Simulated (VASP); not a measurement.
## SrTiO3: relaxation of cell and atoms with LDA

The system is SrTiO3.

```
Sr Ti O
1.0
     3.85458    0.00000    0.00000
     0.00000    3.85458    0.00000
     0.00000    0.00000    3.85458
Sr Ti O
1 1 3
Cartesian
  0.0000 0.0000 0.0000
  1.9273 1.9273 1.9273
  1.9273 0.0000 1.9273
  1.9273 1.9273 0.0000
  0.0000 1.9273 1.9273
```

```json
{"Program": "VASP 6.6.1", "Task": "relaxation of cell and atoms", "Functional": "LDA", "Potentials or basis": "VASP PAW LDA potentials, release 64 (Sr_sv, Ti_sv, O)", "Cutoff": "600 eV", "k mesh": "8 × 8 × 8", "Occupations": "gaussian, width 0.02 eV", "Spin": "no spin polarisation", "Dipole correction": "no", "Further INCAR settings": "ALGO = Normal; EDIFF = 1e-06; IBRION = 2; EDIFFG = -0.002; NSW = 100; ISIF = 3"}
```

| Quantity | Value |
| --- | --- |
| Relaxed volume | 11.50 Å³/atom |
| Relaxed cell | a = 3.860 Å, b = 3.860 Å, c = 3.860 Å, α = 90.00°, β = 90.00°, γ = 90.00° |
| Space group after relaxing (to 0.1 Å) | Pm-3m (No. 221) |
| Energy gained by relaxing | 0.1 meV/atom |
| Ionic steps | 3 |
| Pressure after relaxing | 0.0 GPa |
| Band gap on the k mesh | 1.81 eV (least direct gap 2.15 eV) |

The path:
| step | energy change (eV) | largest force (eV/Å) | pressure (GPa) | volume (Å³) |
| --- | --- | --- | --- | --- |
| 1 | 0.0000 | 0.0000 | 0.79 | 57.27 |
| 2 | 0.0000 | 0.0000 | -0.79 | 57.74 |
| 3 | -0.0006 | 0.0000 | -0.01 | 57.51 |

Final structure:
```cif
data_structure
_symmetry_space_group_name_H-M 'P 1'
_symmetry_Int_Tables_number 1
_cell_length_a 3.8600
_cell_length_b 3.8600
_cell_length_c 3.8600
_cell_angle_alpha 90.000
_cell_angle_beta 90.000
_cell_angle_gamma 90.000
_cell_volume 57.51
loop_
_atom_site_label
_atom_site_type_symbol
_atom_site_fract_x
_atom_site_fract_y
_atom_site_fract_z
_atom_site_occupancy
Sr1 Sr 0.00000 0.00000 0.00000 1
Ti1 Ti 0.50000 0.50000 0.50000 1
O1 O 0.50000 0.00000 0.50000 1
O2 O 0.50000 0.50000 0.00000 1
O3 O 0.00000 0.50000 0.50000 1
```

Levels at points of the mesh, in eV from the valence-band top:
| k point | band 16 | band 17 | band 18 | band 19 | band 20 | band 21 | band 22 | band 23 | band 24 |
| --- | --- | --- | --- | --- | --- | --- | --- | --- | --- |
| (0.00, 0.00, 0.00) | -1.25 | -1.25 | -0.34 | -0.34 | -0.34 | 1.81 | 1.81 | 1.81 | 4.57 |
| (0.50, 0.00, 0.00) | -2.49 | -2.49 | -2.16 | -0.73 | -0.73 | 2.01 | 3.92 | 3.92 | 4.62 |
| (0.50, 0.50, 0.00) | -3.06 | -1.71 | -1.62 | -1.62 | -0.10 | 3.93 | 3.93 | 4.39 | 5.64 |
| (0.50, 0.50, 0.50) | -3.88 | -3.88 | 0.00 | 0.00 | 0.00 | 4.65 | 4.65 | 4.65 | 6.98 |

Wall time 2.9 min on 1 thread of Oxide Virtual Turin-like Processor (shared host), peak memory 0.17 GiB.

A k mesh can miss the band edges.
